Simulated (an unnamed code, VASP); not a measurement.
Al2Au in VASP and in the unnamed code

```
CELL_PARAMETERS angstrom
0.00000 2.97816 2.97816
2.97816 0.00000 2.97816
2.97816 2.97816 0.00000
ATOMIC_POSITIONS crystal
Al 0.25000 0.25000 0.25000
Al 0.75000 0.75000 0.75000
Au 0.00000 0.00000 0.00000
```

Alike in both runs: functional LDA; k mesh 12 × 12 × 12; occupations fermi-dirac, width 0.15 eV; no spin polarisation.

The unnamed code relaxed the structure, and its values are those at the end. VASP's run is a single point on that final structure, the one shown.

|  | VASP | unnamed code |
| --- | --- | --- |
| version | VASP 6.6.1 | unnamed code |
| potentials or method | VASP PAW LDA potentials, release 64 (Al, Au) | scalar-relativistic, plane waves, PAW |
| plane-wave cutoff (eV) | 500 | 420 |
| valence electrons in the cell | 17 | 25 |

```tsv
	VASP	unnamed code	unnamed code less VASP
gap on the k mesh at the Fermi level (eV)	none	none	-
pressure (GPa)	0.2	0.0	-0.25
```

The unnamed code warns that its potentials were made for another functional, while VASP's fit it. LDA's correlation is that of Perdew and Zunger in VASP and of Perdew and Wang (1992) in the unnamed code. A gap of «none» marks a metal or a gap that the smearing closes. VASP's potentials hold 17 valence electrons a cell and the unnamed code's 25, so a difference there can come from the potentials and not from the codes.

Neither program's run includes spin-orbit coupling.

How long it took:

|  | VASP | unnamed code |
| --- | --- | --- |
| wall time | not given | 3.2 s |
| run on | 1 core | 4 threads |
| processor | Intel Xeon 8481C | Intel Xeon Platinum 8259CL (Skylake/Cascade Lake) |
| launch command | `mpirun -np 1 vasp_std > vasp.out` | `dft run input.yaml --threads 4 --pin off --max-ram 10240MiB --backend cpu --events-out ev --progress --plain --runs-dir out` |

Each time is that of a single run on a shared host, so it is rough. The unnamed code's time covers its whole relaxation, of 3 steps. The unnamed code was a development build.
